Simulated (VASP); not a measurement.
**Au: single point with RPBE**

System: Au.

```
Au
1.0
    14.00000    0.00000    0.00000
     0.00000   14.40000    0.00000
     0.00000    0.00000   14.80000
Au
1
Cartesian
  7.0000 7.2000 7.4000
```

* Program: VASP 6.6.1
* Task: single point
* Functional: RPBE
* Potentials or basis: VASP PAW PBE potentials, release 64 (Au)
* Cutoff: 400 eV
* k mesh: 1 × 1 × 1
* Occupations: fermi-dirac, width 0.01 eV
* Spin: collinear spin
* Starting moments: [3.0] μB
* Dipole correction: no
* Further INCAR settings: ALGO = Normal; EDIFF = 1e-06; NBANDS = 16; ISYM = 0

```
Pressure                                              : 0.0 GPa
Band gap on the k mesh                                : 0.74 eV
Net moment                                            : 1.00 μB per cell
Site moments                                          : Au +0.44 μB
Valence electrons inside the program's atomic spheres : Au 9.51
```

Levels at points of the mesh, in eV from the valence-band top:
Spin up:
| k point | band 4 | band 5 | band 6 | band 7 | band 8 | band 9 |
| --- | --- | --- | --- | --- | --- | --- |
| (0.00, 0.00, 0.00) | -0.94 | -0.94 | 0.00 | 5.00 | 5.00 | 5.00 |
Spin down:
| k point | band 1 | band 2 | band 3 | band 4 | band 5 | band 6 | band 7 | band 8 | band 9 | band 10 |
| --- | --- | --- | --- | --- | --- | --- | --- | --- | --- | --- |
| (0.00, 0.00, 0.00) | -0.64 | -0.64 | -0.64 | -0.64 | -0.64 | 0.74 | 5.52 | 5.52 | 5.52 | 5.93 |

It took 6.2 min on 1 thread of Intel Xeon 8481C, on a shared host, peak memory 2 GiB.

Caveat: the PAW data sets were made with another functional, which shifts forces and pressure a little; spin-orbit coupling is left out, which moves the levels of the heavy elements.
